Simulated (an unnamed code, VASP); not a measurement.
CdMo: VASP beside the unnamed code

```xyz
2
Lattice="3.1350 0.0000 0.0000 0.0000 3.1350 0.0000 0.0000 0.0000 4.1091" Properties=species:S:1:pos:R:3 pbc="T T T"
Cd    1.5675    1.5675    2.0545
Mo    0.0000    0.0000    0.0000
```

Alike in both runs: task relaxation of cell and atoms; functional PBE; k mesh 6 × 6 × 4; occupations gaussian, width 0.1 eV; no spin polarisation.

|  | VASP | unnamed code |
| --- | --- | --- |
| version | VASP 6.6.1 | unnamed code |
| potentials or method | VASP PAW PBE potentials, release 64 (Cd, Mo_sv) | scalar-relativistic, plane waves, PAW |
| plane-wave cutoff (eV) | 600 | 420 |
| valence electrons in the cell | 26 | 34 |

|  | VASP | unnamed code | unnamed code less VASP |
| --- | --- | --- | --- |
| gap on the k mesh at the Fermi level, each at its own relaxed structure (eV) | none | none | - |
| relaxed volume (Å³/atom) | 17.79 | 17.69 | -0.105 |
| relaxed length of the cell vector where the two differ most in proportion (Å) | 2.747 | 2.742 | -0.0056 |

A gap of «none» marks a metal or a gap that the smearing closes. VASP's potentials hold 26 valence electrons a cell and the unnamed code's 34, so a difference there can come from the potentials and not from the codes.

The k mesh is coarse, so the values compare programs but aren't converged.

How long it took:

- unnamed code: 16 s of wall time on 1 thread of an Arm Neoverse V1, started by `dft run input.yaml --threads 1 --pin off --max-ram 2560MiB --backend cpu --events-out ev --progress --plain --runs-dir out`.

Each time is that of a single run on a host shared with other jobs, which can slow it. The unnamed code's time covers its whole relaxation, of 10 steps. The unnamed code was a development build.
